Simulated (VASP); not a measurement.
# MoSeS in VASP: single point with PBEsol+D4

Aim: the single point of MoSeS with PBEsol+D4.

All numbers are computed with VASP 6.6.1; they aren't measurements. Logs are shortened: lines on timing, memory, paths and dates and some standing lists are left out, and cuts for length are marked.

## 1. The cell of the first run

The cell holds a slab with vacuum, 3 atoms: a = 3.187 Å, b = 3.187 Å, c = 24.600 Å, α = 90.00°, β = 90.00°, γ = 120.00°.

## 2. Single point, PBEsol+D4

File INCAR:

```
ALGO     = Normal         # electronic algorithm
DIPOL    = 0.5 0.5 0.361
EDIFF    = 1E-6           # SCF threshold, eV
ENCUT    = 400            # plane-wave cutoff, eV
GGA      = PS             # functional
GGA_COMPAT= F            
IDIPOL   = 3            
ISIF     = 2              # what is computed and relaxed
ISMEAR   = 0              # smearing method
IVDW     = 13             # dispersion correction
LASPH    = T              # aspherical terms in the spheres
LCHARG   = F              # write CHGCAR
LDIPOL   = T            
LREAL    = F              # projectors in reciprocal space
LWAVE    = F              # write WAVECAR
NBANDS   = 20             # bands
NELM     = 120            # most SCF steps
NELMDL   = -8           
PREC     = Accurate       # precision mode
SIGMA    = 0.04           # smearing width, eV
```

File KPOINTS:

```
k-points
0
Gamma
  12 12 1
```

File POSCAR:

```
MoSeS
1.0
    3.1874516748      0.0000000000      0.0000000000
   -1.5937258374      2.7604141237      0.0000000000
    0.0000000000      0.0000000000     24.6000000000
S Mo Se
1 1 1
Direct
    0.6666666667      0.3333333333      0.2962687883
    0.3333333333      0.6666666667      0.3583472753
    0.6666666667      0.3333333333      0.4274633996
```

Potentials or basis: VASP PAW PBE potentials, release 64 (S, Mo_sv, Se).

Started as:

```sh
> cat potpaw_PBE.64/S/POTCAR potpaw_PBE.64/Mo_sv/POTCAR potpaw_PBE.64/Se/POTCAR > POTCAR
> mpirun -np 1 vasp_std > vasp.out
```

OUTCAR:

```text
EDIFF = 1E-6
   ENCUT = 400
   GGA = PS
   ISIF = 2
   ISMEAR = 0
   IVDW = 13
   LASPH = T
   LREAL = F
   NELM = 120
   NELMDL = -8
   PREC = Accurate

 ion  position               nearest neighbor table
   1  0.667  0.333  0.296-   2 2.39   2 2.39   2 2.39
   2  0.333  0.667  0.358-   1 2.39   1 2.39   1 2.39   3 2.51   3 2.51   3 2.51
   3  0.667  0.333  0.427-   2 2.51   2 2.51   2 2.51

  LATTYP: Found a hexagonal cell.
 ALAT       =     3.1874516748
 C/A-ratio  =     7.7177640667

  Lattice vectors:

 A1 = (   3.1874516748,   0.0000000000,   0.0000000000)
 A2 = (  -1.5937258374,   2.7604141237,   0.0000000000)
 A3 = (   0.0000000000,   0.0000000000,  24.6000000000)

Analysis of symmetry for initial positions (statically):
=====================================================================
 Subroutine PRICEL returns:
 Original cell was already a primitive cell.

 Routine SETGRP: Setting up the symmetry group for a
 hexagonal supercell.

 Subroutine GETGRP returns: Found  6 space group operations
 (whereof  6 operations were pure point group operations)
 out of a pool of 24 trial point group operations.

The static configuration has the point symmetry C_3v.

Analysis of symmetry for dynamics (positions and initial velocities):
=====================================================================
 Subroutine PRICEL returns:
 Original cell was already a primitive cell.

 Routine SETGRP: Setting up the symmetry group for a
 hexagonal supercell.

 Subroutine GETGRP returns: Found  6 space group operations
 (whereof  6 operations were pure point group operations)
 out of a pool of 24 trial point group operations.

The dynamic configuration has the point symmetry C_3v.

 Subroutine INISYM returns: Found  6 space group operations
 (whereof  6 operations are pure point group operations),
 and found     1 'primitive' translations

----------------------------------------------------------------------------------------

                                     Primitive cell

  volume of cell :     216.4477

  direct lattice vectors                    reciprocal lattice vectors
     3.187451675  0.000000000  0.000000000     0.313730247  0.181132242  0.000000000
    -1.593725837  2.760414124  0.000000000     0.000000000  0.362264485  0.000000000
     0.000000000  0.000000000 24.600000000     0.000000000  0.000000000  0.040650407

  length of vectors
     3.187451675  3.187451675 24.600000000     0.362264485  0.362264485  0.040650407
[... 83 lines left out ...]
   ISIF   =      2    stress and relaxation
   ISYM   =      2    0-nonsym 1-usesym 2-fastsym
   POTIM  = 0.5000    time-step for ionic-motion
   TEBEG  =    0.0;   TEEND  =   0.0 temperature during run
   PSTRESS=    0.0 pullay stress
   NELECT =      26.0000    total number of electrons
   NUPDOWN=      -1.0000    fix difference up-down
   EMIN   =  10.00;   EMAX   =-10.00  energy-range for DOS
   EFERMI =   0.00;   METHOD = LEGACY
   ISMEAR =     0;   SIGMA  =   0.04  broadening in eV -4-tet -1-fermi 0-gaus
   EFERMI_NEDOS =   21; number of points for ismear=-14 and -15
   IALGO  =     38    algorithm
   IMIX   =      4    mixing-type and parameters
     AMIX     =   0.40;   BMIX     =  1.00
     AMIX_MAG =   1.60;   BMIX_MAG =  1.00
  volume/ion in A,a.u.               =      72.15       486.89
  Fermi-wavevector in a.u.,A,eV,Ry     =   0.807759  1.526443  8.877449  0.652474
  Thomas-Fermi vector in A             =   1.916438
   LORBIT       =      0    0 simple, 1 ext, 2 COOP (PROOUT), +10 PAW based schemes
   GGA     = PS    functional components
   LHFCALC =     F    Hartree Fock is set to
   AEXX    =    0.0000 exact exchange contribution
   IVDW    =    13    specifies the selected vdW correction
   LEPSILON=     F    determine dielectric tensor
   LRPA    =     F    only Hartree local field effects (RPA)
 non-spin polarized calculation
 Gauss-broadening in eV      SIGMA  =   0.04
  energy-cutoff  :      400.00
  volume of cell :      216.45
 maximum number of plane-waves:      3961
 NGX is ok and might be reduce to    24
   NGX = 11   NGY = 11   NGZ = 81

 dipolmoment           0.000000      0.000000      0.000019 electrons x Angstroem

 number of electron      25.9999999 magnetization

 dipolmoment           0.000000      0.000000     -0.034384 electrons x Angstroem

 Free energy of the ion-electron system (eV)
  ---------------------------------------------------
  ext. energy  EPLUGINS =         0.00000000
  ---------------------------------------------------
  free energy    TOTEN  =       -22.47734101 eV

  energy without entropy =      -22.47734101  energy(sigma->0) =      -22.47734101

 E-fermi :  -2.3293     XC(G=0):  -3.2463

 val. band max:       -2.5079651798   @ k =   0.3333   0.3333   0.0000
 cond. band min:      -0.7684734070   @ k =   0.1667   0.1667   0.0000
 fundamental gap:      1.7394917728
 Fermi energy:        -2.3292800899

 k-point     1 :       0.0000    0.0000    0.0000
  band No.  band energies     occupation
      1     -63.1516      2.00000
      2     -37.3822      2.00000
      3     -37.1214      2.00000
      4     -37.1214      2.00000
      5     -16.9349      2.00000
      6     -15.5567      2.00000
[... 426 lines left out ...]
     19       4.6791      0.00000
     20       6.9539      0.00000

------------------------ aborting loop because EDIFF is reached ----------------------------------------

 vacuum level on the upper side and lower side of the slab       (xc-potential included)        -0.352         0.337

  DFT-D4 for vdW energy calculation

  Edisp (eV):   -0.54085

  FORCE on cell =-STRESS in cart. coord.  units (eV):
  Direction    XX          YY          ZZ          XY          YZ          ZX
  --------------------------------------------------------------------------------------
  -------------------------------------------------------------------------------------
  Total      -0.08972    -0.08972    -0.00700     0.00000    -0.00000     0.00000
  in kB      -0.66409    -0.66409    -0.05183     0.00000    -0.00000     0.00000
  external pressure =       -0.46 kB  Pullay stress =        0.00 kB

 VOLUME and BASIS-vectors are now :
 -----------------------------------------------------------------------------
  energy-cutoff  :      400.00
  volume of cell :      216.45
      direct lattice vectors                 reciprocal lattice vectors
     3.187451675  0.000000000  0.000000000     0.313730247  0.181132242  0.000000000
    -1.593725837  2.760414124  0.000000000     0.000000000  0.362264485  0.000000000
     0.000000000  0.000000000 24.600000000     0.000000000  0.000000000  0.040650407

 POSITION                                       TOTAL-FORCE (eV/Angst)
 -----------------------------------------------------------------------------------
      1.59373      0.92014      7.28821         0.000000     -0.000000     -0.006910
     -0.00000      1.84028      8.81534        -0.000000      0.000000     -0.044910
      1.59373      0.92014     10.51560         0.000000     -0.000000      0.051821
 -----------------------------------------------------------------------------------
    total drift:                                0.000000     -0.000000      0.000359

  FREE ENERGIE OF THE ION-ELECTRON SYSTEM (eV)
  ---------------------------------------------------
  free  energy   TOTEN  =       -23.0181888276 eV

  energy  without entropy=      -23.0181888276  energy(sigma->0) =      -23.01818883

 vacuum level on the upper side and lower side of the slab         2.784         3.491
```

OSZICAR:

```text
N       E                     dE             d eps       ncg     rms          rms(c)
DAV:   1     0.123860326970E+03    0.12386E+03   -0.12081E+04  1064   0.818E+02
DAV:   2    -0.141555025309E+02   -0.13802E+03   -0.13553E+03  1068   0.196E+02
DAV:   3    -0.236348557576E+02   -0.94794E+01   -0.94227E+01   996   0.466E+01
DAV:   4    -0.237450637984E+02   -0.11021E+00   -0.11011E+00   968   0.561E+00
[... 16 lines left out ...]
DAV:  21    -0.224772801211E+02   -0.16847E-04   -0.27322E-07   736   0.292E-03    0.245E-03
DAV:  22    -0.224773223268E+02   -0.42206E-04   -0.22131E-06   804   0.487E-03    0.218E-03
DAV:  23    -0.224773284549E+02   -0.61281E-05   -0.81266E-08   708   0.120E-03    0.174E-03
DAV:  24    -0.224773401509E+02   -0.11696E-04   -0.43559E-07   696   0.175E-03    0.419E-04
DAV:  25    -0.224773410111E+02   -0.86015E-06   -0.13181E-08   584   0.462E-04
   1 F= -.23018189E+02 E0= -.23018189E+02  d E =-.675629E-12
```

stdout:

```text
POSCAR found type information on POSCAR S MoSe
 POSCAR found :  3 types and       3 ions
 scaLAPACK will be used
 -----------------------------------------------------------------------------
|                                                                             |
|                                                                             |
|     You enforced a specific xc type in the INCAR file but a different       |
|     I HOPE YOU KNOW WHAT YOU ARE DOING!                                     |
|                                                                             |
 -----------------------------------------------------------------------------

 LDA part: xc-table for (Slater+PW92), standard interpolation
 POSCAR, INCAR and KPOINTS ok, starting setup
 FFT: planning ... GRIDC
 FFT: planning ... GRID_SOFT
 FFT: planning ... GRID
 WAVECAR not read
 entering main loop
```

It took 44 s on 1 thread of Intel Xeon 6975P-C (Granite Rapids), shared host; peak memory 0.29 GiB.

Results:

```
Free energy                : -23.0182 eV
Largest force              : 0.052 eV/Å
Band gap on the k mesh     : 1.74 eV (least direct gap 1.76 eV)
Dispersion energy per atom : -0.180 eV
```

Forces in eV/Å, atoms in the order of the input:
```
S    0.000  0.000 -0.007
Mo   0.000  0.000 -0.045
Se   0.000  0.000  0.052
```

Levels at points of the mesh, in eV from the valence-band top:
```tsv
k point	band 9	band 10	band 11	band 12	band 13	band 14	band 15	band 16	band 17	band 18
(0.00, 0.00, 0.00)	-2.45	-2.04	-1.13	-1.13	-0.13	2.99	2.99	3.37	3.37	4.87
(0.50, 0.00, 0.00)	-4.02	-3.01	-1.97	-0.66	-0.63	2.30	2.68	3.82	4.40	5.92
```

Caveat: the PAW data sets were made with another functional, which shifts forces and pressure a little.
